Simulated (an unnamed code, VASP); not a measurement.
## Two plane-wave programs on Hf

```
Hf
1.0
     0.00000    6.18497    0.00000
    -5.35634   -3.09249    0.00000
     0.00000    0.00000   25.81020
Hf
16
Direct
  0.16667 0.33333 0.27121
  0.16667 0.83333 0.27121
  0.66667 0.33333 0.27121
  0.66667 0.83333 0.27121
  0.33380 0.16679 0.36475
  0.33321 0.66701 0.36475
  0.83299 0.16620 0.36475
  0.83333 0.66667 0.36518
  0.16667 0.33333 0.46722
  0.17087 0.83804 0.46712
  0.66717 0.32913 0.46712
  0.66196 0.83283 0.46712
  0.33682 0.17313 0.56325
  0.32687 0.66369 0.56325
  0.83631 0.16318 0.56325
  0.83333 0.66667 0.56084
```

Alike in both runs: task single point; functional PBE; dispersion D3(BJ); k mesh 6 × 6 × 1; occupations methfessel-paxton of order 1, width 0.1 eV; no spin polarisation.

|  | VASP | unnamed code |
| --- | --- | --- |
| version | VASP 6.6.1 | unnamed code |
| potentials or method | VASP PAW PBE potentials, release 64 (Hf_pv) | scalar-relativistic, plane waves, PAW |
| plane-wave cutoff (eV) | 400 | 420 |
| valence electrons in the cell | 160 | 416 |

```tsv
	VASP	unnamed code	unnamed code less VASP
gap on the k mesh at the Fermi level (eV)	none	none	-
rms of the force components (eV/Å)	0.120	0.107	-0.0126
```

Atom by atom the forces differ by 0.021 eV/Å (rms over components). A gap of «none» marks a metal or a gap that the smearing closes. VASP's potentials hold 160 valence electrons a cell and the unnamed code's 416, so a difference there can come from the potentials and not from the codes.

Spin-orbit coupling is off throughout.

Cost of the runs:

|  | VASP | unnamed code |
| --- | --- | --- |
| wall time | not given | 7.5 s |
| run on | 1 core | 2 threads |
| processor | virtual AMD Turin | AMD EPYC 7R13 (Zen 3) |
| GPUs | none | 1 NVIDIA H100 GPU |
| launch command | `mpirun -np 1 vasp_std > vasp.out` | not recorded |

Each time is that of a single run on a host shared with other jobs, which can slow it. A run may also have computed things that aren't shown. The unnamed code was a development build. These times show the scale of the cost.
